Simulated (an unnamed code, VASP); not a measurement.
# BeS in VASP and in the unnamed code

Contents of INCAR:

```
  ALGO = Normal
  EDIFF = 1E-7
  ENCUT = 520
  GGA = PE
  ISIF = 2
  ISMEAR = -1
  LASPH = True
  LCHARG = True
  LELF = True
  LREAL = False
  LVHAR = True
  LWAVE = False
  NBANDS = 11
  NELM = 100
  PREC = Accurate
  SIGMA = 0.02
```

Contents of KPOINTS:

```
k-points
0
Gamma
  10 10 10
```

The input POSCAR:

```
BeS
1.0
    0.0898538628      2.4267878440      2.4267878440
    2.4267878440      0.0898538628      2.4267878440
    2.4267878440      2.4267878440      0.0898538628
Be S
1 1
Direct
    0.0021169931      0.0021169931      0.0021169931
    0.2478830069      0.2478830069      0.2478830069
```

Input for the unnamed code:

```yaml
crystal:
  lattice:
    - [0.0898538628, 2.426787844, 2.426787844]
    - [2.426787844, 0.0898538628, 2.426787844]
    - [2.426787844, 2.426787844, 0.0898538628]
  atoms:
    - { symbol: Be, position: [0.0021169931, 0.0021169931, 0.0021169931] }
    - { symbol: S, position: [0.2478830069, 0.2478830069, 0.2478830069] }
kpoints:
  mp_grid: { grid: [10, 10, 10] }
  band_path:
    path:
      - [0.0, 0.0, 0.0]
      - [-0.5, -0.5, 0.0]
      - [-0.375, -0.375, 0.25]
      - [-0.375, 0.0, 0.375]
      - [0.0, 0.0, 0.5]
      - [-0.5, -0.25, 0.25]
      - [-0.0375, 0.0, 0.0375]
      - [0.0, 0.5, 0.5]
    npoints: 1
hamiltonian:
  xc: pbe
scf:
  occupations: { method: fermi_dirac, width: 0.02 }
  n_extra_bands: 4
output:
  forces: true
  stress: true
  eigenvalues: true
```

Change from the starting cell: epitaxial_111 strain -4.0%.

Alike in both runs: task single point; functional PBE; k mesh 10 × 10 × 10; occupations fermi-dirac, width 0.02 eV; no spin polarisation.

|  | VASP | unnamed code |
| --- | --- | --- |
| version | VASP 6.6.1 | unnamed code |
| potentials or method | VASP PAW PBE potentials, release 64 (Be, S) | plane waves, PAW |
| plane-wave cutoff (eV) | 520 | 420 |
| valence electrons in the cell | 8 | 8 |

|  | VASP | unnamed code | unnamed code less VASP |
| --- | --- | --- | --- |
| gap on the k mesh at the Fermi level (eV) | 2.75 | 2.75 | -0.001 |
| pressure (GPa) | 7.7 | 7.7 | 0.00 |
| traceless stress, the component that is largest in VASP (GPa) | -3.56 | -3.56 | -0.001 |
| rms of the force components (eV/Å) | 0.010 | 0.009 | -0.0013 |

Atom by atom the forces differ by 0.001 eV/Å (rms over components). With one functional, cell and mesh, what is left measures potentials, basis and numerics.

Time and hardware:

|  | VASP | unnamed code |
| --- | --- | --- |
| wall time | not given | 1.3 s |
| run on | 1 core | 2 threads |
| processor | Intel Xeon 6975P-C | AMD EPYC 7R13 (Zen 3) |
| launch command | `mpirun -np 1 vasp_std > vasp.out` | `dft run input.yaml --threads 2 --pin off --max-ram 29491MiB --backend cpu --events-out ev --progress --plain --runs-dir out` |

Each time is that of a single run on a host shared with other jobs, which can slow it. A time includes anything else that the run computed. The unnamed code was a development build. These times show the scale of the cost.
